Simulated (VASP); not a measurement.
# AlCo (Pm-3m) in VASP: single point with PBE+D3(BJ)+U

Aim: the single point of AlCo with PBE+D3(BJ)+U.

Program: VASP 6.6.1. These are calculated values, not measurements. Logs are shortened: lines on timing, memory, paths and dates and some standing lists are left out, and cuts for length are marked.

**1. The cell of the first run**

The structure is cubic, space group Pm-3m (No. 221). The conventional cell has a = 2.819 Å, b = 2.819 Å, c = 2.819 Å, α = 90.00°, β = 90.00°, γ = 90.00°. Co (site symmetry m-3m) has 8 Al at 2.44 Å and 6 Co at 2.82 Å within 3.2 Å. Al (site symmetry m-3m) has 8 Co at 2.44 Å and 6 Al at 2.82 Å within 3.2 Å.

**2. Single point, PBE+D3(BJ)+U, collinear spin, ferromagnetic start**

Contents of INCAR:

```
SYSTEM = AlCo
PREC = Accurate
ENCUT = 600
EDIFF = 1E-6
ISMEAR = -1
SIGMA = 0.15
LREAL = .FALSE.
LASPH = .TRUE.
NELM = 200
ALGO = Normal
ISIF = 2
LWAVE = .FALSE.
LCHARG = .FALSE.
ISPIN = 2
MAGMOM = 2 0
LORBIT = 11
LMAXMIX = 4
LDAU = .TRUE.
LDAUTYPE = 2
LDAUL = 2 -1
LDAUU = 7 0
LDAUJ = 0 0
LDAUPRINT = 1
GGA = PE
IVDW = 12
NBANDS = 17
GGA_COMPAT = .FALSE.
```

Contents of KPOINTS:

```
Automatic mesh
0
G
  9 9 9
  0 0 0
```

Contents of POSCAR:

```
AlCo
1.0
    2.8194032100      0.0000000000      0.0000000000
    0.0000000000      2.8194032100      0.0000000000
    0.0000000000      0.0000000000      2.8194032100
Co Al
1 1
Direct
    0.5000000000      0.5000000000      0.5000000000
    0.0000000000      0.0000000000      0.0000000000
```

Potentials or basis: VASP PAW PBE potentials, release 64 (Co, Al).

Started as:

```sh
cat potpaw_PBE.64/Co/POTCAR potpaw_PBE.64/Al/POTCAR > POTCAR
mpirun -np 1 vasp_std > vasp.out
```

OUTCAR:

```text
SYSTEM = AlCo
   PREC = Accurate
   ENCUT = 600
   EDIFF = 1E-6
   ISMEAR = -1
   LREAL = .FALSE.
   LASPH = .TRUE.
   NELM = 200
   ISIF = 2
   ISPIN = 2
   LORBIT = 11
   GGA = PE
   IVDW = 12
 IVDW          = 12

 ion  position               nearest neighbor table
   1  0.500  0.500  0.500-   2 2.44   2 2.44   2 2.44   2 2.44   2 2.44   2 2.44   2 2.44   2 2.44

   2  0.000  0.000  0.000-   1 2.44   1 2.44   1 2.44   1 2.44   1 2.44   1 2.44   1 2.44   1 2.44

  LATTYP: Found a simple cubic cell.
 ALAT       =     2.8194032100

  Lattice vectors:

 A1 = (   2.8194032100,   0.0000000000,   0.0000000000)
 A2 = (   0.0000000000,   2.8194032100,   0.0000000000)
 A3 = (   0.0000000000,   0.0000000000,   2.8194032100)

Analysis of symmetry for initial positions (statically):
=====================================================================
 Subroutine PRICEL returns:
 Original cell was already a primitive cell.

 Routine SETGRP: Setting up the symmetry group for a
 simple cubic supercell.

 Subroutine GETGRP returns: Found 48 space group operations
 (whereof 48 operations were pure point group operations)
 out of a pool of 48 trial point group operations.

The static configuration has the point symmetry O_h .

Analysis of symmetry for dynamics (positions and initial velocities):
=====================================================================
 Subroutine PRICEL returns:
 Original cell was already a primitive cell.

 Routine SETGRP: Setting up the symmetry group for a
 simple cubic supercell.

 Subroutine GETGRP returns: Found 48 space group operations
 (whereof 48 operations were pure point group operations)
 out of a pool of 48 trial point group operations.

The dynamic configuration has the point symmetry O_h .

Analysis of structural, dynamic, and magnetic symmetry:
[... 175 lines left out ...]
  o =  0.1389  v =  0.0000  0.0000  0.0000  0.0000  0.0000  0.0000  0.0000  0.9930  0.0000 -0.1178      0.0000  0.0000  0.0000  0.0000  0.0000  0.0000  0.0000  0.0000  0.0000  0.0000
  o =  0.1389  v =  0.0000  0.0000  0.0000  0.0000  0.0000  0.0000  0.0000 -0.1178 -0.0000 -0.9930      0.0000  0.0000  0.0000  0.0000  0.0000  0.0000  0.0000  0.0000  0.0000  0.0000
  o =  0.8988  v =  0.0000  0.0000  0.0000  0.0000  0.0000  0.0000 -0.5453  0.0000 -0.8382 -0.0000      0.0000  0.0000  0.0000  0.0000  0.0000  0.0000  0.0000  0.0000  0.0000  0.0000
  o =  0.8988  v =  0.0000  0.0000  0.0000  0.0000  0.0000  0.0000 -0.8382  0.0000  0.5453 -0.0000      0.0000  0.0000  0.0000  0.0000  0.0000  0.0000  0.0000  0.0000  0.0000  0.0000
  o =  0.8988  v =  0.0000  0.0000  0.0000  0.0000  0.0000  1.0000  0.0000  0.0000  0.0000  0.0000      0.0000  0.0000  0.0000  0.0000  0.0000  0.0000  0.0000  0.0000  0.0000  0.0000
  o =  0.9159  v =  1.0000  0.0000  0.0000  0.0000  0.0000  0.0000  0.0000  0.0000  0.0000  0.0000      0.0000  0.0000  0.0000  0.0000  0.0000  0.0000  0.0000  0.0000  0.0000  0.0000
  o =  0.9159  v =  0.0000  0.9219  0.0000  0.3875  0.0000  0.0000  0.0000  0.0000  0.0000  0.0000      0.0000  0.0000  0.0000  0.0000  0.0000  0.0000  0.0000  0.0000  0.0000  0.0000
  o =  0.9159  v =  0.0000  0.3875  0.0000 -0.9219  0.0000  0.0000  0.0000  0.0000  0.0000  0.0000      0.0000  0.0000  0.0000  0.0000  0.0000  0.0000  0.0000  0.0000  0.0000  0.0000
  o =  0.9496  v =  0.0000  0.0000 -0.9995  0.0000  0.0328  0.0000  0.0000  0.0000  0.0000  0.0000      0.0000  0.0000  0.0000  0.0000  0.0000  0.0000  0.0000  0.0000  0.0000  0.0000
  o =  0.9496  v =  0.0000  0.0000 -0.0328 -0.0000 -0.9995  0.0000  0.0000  0.0000  0.0000  0.0000      0.0000  0.0000  0.0000  0.0000  0.0000  0.0000  0.0000  0.0000  0.0000  0.0000

 number of electron      11.9999998 magnetization       1.4960975

 Free energy of the ion-electron system (eV)
  ---------------------------------------------------
  ext. energy  EPLUGINS =         0.00000000
  ---------------------------------------------------
  free energy    TOTEN  =        -6.93232010 eV

  energy without entropy =       -6.87288138  energy(sigma->0) =       -6.90260074

 E-fermi :  11.4374     XC(G=0): -12.3798

 val. band max:       11.4304701929   @ k =   0.3333   0.3333   0.2222
 cond. band min:      11.5193126340   @ k =   0.2222   0.0000   0.0000
 fundamental gap:      0.0888424411
 Fermi energy:        11.4373781686

 spin component 1

 k-point     1 :       0.0000    0.0000    0.0000
  band No.  band energies     occupation
      1      -0.2413      1.00000
      2       4.4025      1.00000
      3       4.4025      1.00000
      4       7.1926      1.00000
      5       7.1926      1.00000
      6       7.1926      1.00000
[... 943 lines left out ...]
      6      11.5764      0.28354
[... 9 lines left out ...]
     16      32.9213      0.00000
     17      34.4469      0.00000

 [... further k-points ...]

------------------------ aborting loop because EDIFF is reached ----------------------------------------

 Edisp (eV)   -0.89840

 E8    (eV) :    -0.3993

  FORCE on cell =-STRESS in cart. coord.  units (eV):
  Direction    XX          YY          ZZ          XY          YZ          ZX
  --------------------------------------------------------------------------------------
  -------------------------------------------------------------------------------------
  Total       2.87831     2.87831     2.87831    -0.00000    -0.00000     0.00000
  in kB     205.76760   205.76760   205.76760    -0.00000    -0.00000     0.00000
  external pressure =      205.77 kB  Pullay stress =        0.00 kB

 VOLUME and BASIS-vectors are now :
 -----------------------------------------------------------------------------
  energy-cutoff  :      600.00
  volume of cell :       22.41
      direct lattice vectors                 reciprocal lattice vectors
     2.819403210  0.000000000  0.000000000     0.354684990  0.000000000  0.000000000
     0.000000000  2.819403210  0.000000000     0.000000000  0.354684990  0.000000000
     0.000000000  0.000000000  2.819403210     0.000000000  0.000000000  0.354684990

 POSITION                                       TOTAL-FORCE (eV/Angst)
 -----------------------------------------------------------------------------------
      1.40970      1.40970      1.40970         0.000000      0.000000      0.000000
      0.00000      0.00000      0.00000         0.000000      0.000000      0.000000
 -----------------------------------------------------------------------------------
    total drift:                                0.000000     -0.000000     -0.000000

  FREE ENERGIE OF THE ION-ELECTRON SYSTEM (eV)
  ---------------------------------------------------
  free  energy   TOTEN  =        -7.8307155732 eV

  energy  without entropy=       -7.7712768550  energy(sigma->0) =       -7.80099621

 total charge

# of ion       s       p       d       tot
------------------------------------------
    1        0.481   0.589   7.585   8.654
    2        0.392   0.464   0.000   0.856
--------------------------------------------------
tot          0.873   1.052   7.585   9.510

 magnetization (x)

# of ion       s       p       d       tot
------------------------------------------
    1       -0.004  -0.013   1.671   1.654
    2       -0.009  -0.024   0.000  -0.033
--------------------------------------------------
tot         -0.013  -0.037   1.671   1.621
```

OSZICAR:

```text
N       E                     dE             d eps       ncg     rms          rms(c)
DAV:   1     0.501709754448E+02    0.50171E+02   -0.54765E+03  2396   0.850E+02
DAV:   2    -0.366371986646E+01   -0.53835E+02   -0.48412E+02  2708   0.170E+02
DAV:   3    -0.653472502677E+01   -0.28710E+01   -0.28244E+01  2829   0.402E+01
DAV:   4    -0.657140883509E+01   -0.36684E-01   -0.36662E-01  2869   0.408E+00
DAV:   5    -0.657226751908E+01   -0.85868E-03   -0.85864E-03  2885   0.676E-01    0.113E+01
DAV:   6    -0.736524653344E+01   -0.79298E+00   -0.14792E+01  2505   0.531E+01    0.990E+00
DAV:   7    -0.622400810554E+01    0.11412E+01   -0.67505E+00  2623   0.311E+01    0.273E+00
DAV:   8    -0.647861999922E+01   -0.25461E+00   -0.67135E-01  2841   0.581E+00    0.236E+00
DAV:   9    -0.665263313625E+01   -0.17401E+00   -0.23834E-01  2950   0.278E+00    0.213E+00
DAV:  10    -0.677004016301E+01   -0.11741E+00   -0.94602E-02  2672   0.214E+00    0.164E+00
DAV:  11    -0.689397155489E+01   -0.12393E+00   -0.24396E-01  2705   0.361E+00    0.797E-01
DAV:  12    -0.692997138706E+01   -0.36000E-01   -0.60369E-02  2650   0.270E+00    0.217E-01
DAV:  13    -0.693220605558E+01   -0.22347E-02   -0.71045E-03  3029   0.550E-01    0.109E-01
DAV:  14    -0.693229458304E+01   -0.88527E-04   -0.20833E-04  3173   0.107E-01    0.821E-02
DAV:  15    -0.693230689533E+01   -0.12312E-04   -0.36901E-05  2735   0.722E-02    0.290E-02
DAV:  16    -0.693231962549E+01   -0.12730E-04   -0.49243E-05  2833   0.578E-02    0.771E-03
DAV:  17    -0.693232009955E+01   -0.47405E-06   -0.75246E-07  2080   0.101E-02
   1 F= -.78307156E+01 E0= -.78009962E+01  d E =-.594387E-01  mag=     1.4961
```

Wall time 36 s (1 thread of AMD EPYC 7R43 (Zen 3), shared host); peak memory 0.14 GiB.

Results:

* Free energy: -7.8307 eV
* Pressure: 20.6 GPa
* Net moment: 1.50 μB per cell
* Site moments: Co +1.65; Al -0.03 μB
* Valence electrons inside the program's atomic spheres: Co 8.65; Al 0.86
* Dispersion energy per atom: -0.449 eV

Eigenvalues of the final occupation matrices:
```
    site  spin  trace               eigenvalues
site 1 d     1   4.65  0.92 0.92 0.92 0.95 0.95
site 1 d     2   2.97  0.14 0.14 0.90 0.90 0.90
```

Caveat: the cell stands under pressure; the U is typed as a test and isn't derived for this compound. The state reached can hang on the start; a lower one may exist.
